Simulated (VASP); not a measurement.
Here is a VASP 6.6.1 calculation.

The input INCAR:

```
SYSTEM = K3Na
ALGO = Normal
EDIFF = 1E-6
ENCUT = 500
GGA_COMPAT = .False.
ISIF = 2
ISMEAR = 1
LASPH = .True.
LCHARG = .True.
LELF = .True.
LREAL = .False.
LVHAR = .True.
LWAVE = .False.
NBANDS = 25
NELM = 120
PREC = Accurate
SIGMA = 0.1
```

Contents of KPOINTS:

```
k-points
0
Gamma
  4 4 4
  0 0 0
```

File POSCAR:

```
K3Na
1.0
    6.4737568349      0.0000000000      0.0000000000
    0.0000000000      6.4737568349      0.0000000000
    0.0000000000      0.0000000000      6.4737568349
K Na
3 1
Direct
    0.0000000000      0.5000000000      0.5000000000
    0.5000000000      0.0000000000      0.5000000000
    0.5000000000      0.5000000000      0.0000000000
    0.0000000000      0.0000000000      0.0000000000
```

Potentials or basis: VASP PAW LDA potentials, release 64 (K_sv, Na_pv).

Launch:

```sh
$ cat potpaw_LDA.64/K_sv/POTCAR potpaw_LDA.64/Na_pv/POTCAR > POTCAR
$ mpirun -np 1 vasp_std > vasp.out
```

**Question.** Estimate the pressure.

**Answer.** -0.7 GPa.

**Question.** What does it give for the band gap on the k mesh?

**Answer.** Zero (bands 17 and 18 overlap by 0.97 eV).

Cost: the LDA single point behind this (4 atoms in its input) took 36 s on one MPI rank of Intel Xeon 8481C. The host was shared, so the time is rough.
